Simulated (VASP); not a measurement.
Here is a VASP 6.6.1 calculation.

INCAR

```
ALGO = Normal
EDIFF = 1E-6
ENCUT = 500
GGA = PE
GGA_COMPAT = False
ISIF = 2
ISMEAR = 0
LASPH = True
LCHARG = True
LELF = True
LREAL = False
LVHAR = True
LWAVE = False
NBANDS = 25
NELM = 120
PREC = Accurate
SIGMA = 0.15
```

Contents of KPOINTS:

```
k-points
0
Gamma
  3 3 3
```

POSCAR

```
KH2Cl3
1.0
    2.9132277685      1.6819528346      5.0039912787
   -2.9132277685      1.6819528346      5.0039912787
    0.0000000000     -3.3639056744      5.0039912769
K H Cl
1 2 3
Direct
    0.0000000000      0.0000000000      0.0000000000
    0.3803885570      0.3803885570      0.3803885570
    0.6196114430      0.6196114430      0.6196114430
    0.2875493213      0.2875493213      0.2875493213
    0.7124506787      0.7124506787      0.7124506787
    0.5000000000      0.5000000000      0.5000000000
```

Potentials or basis: VASP PAW PBE potentials, release 64 (K_sv, H, Cl).

Launch:

```bash
$ cat potpaw_PBE.64/K_sv/POTCAR potpaw_PBE.64/H/POTCAR potpaw_PBE.64/Cl/POTCAR > POTCAR
$ mpirun -np 1 vasp_std > vasp.out
```

(1) Estimate the pressure.

(2) Predict the band gap on the k mesh.

Results:

(1) 0.1 GPa.

(2) 4.92 eV (least direct gap 5.18 eV).

Caveat: the k points lie up to 0.44 Å⁻¹ apart.

Run time: the PBE single point behind this (6 atoms in its input) needed 37 s (wall time) on one MPI rank of Intel Xeon (Emerald Rapids). The host was shared with other jobs.
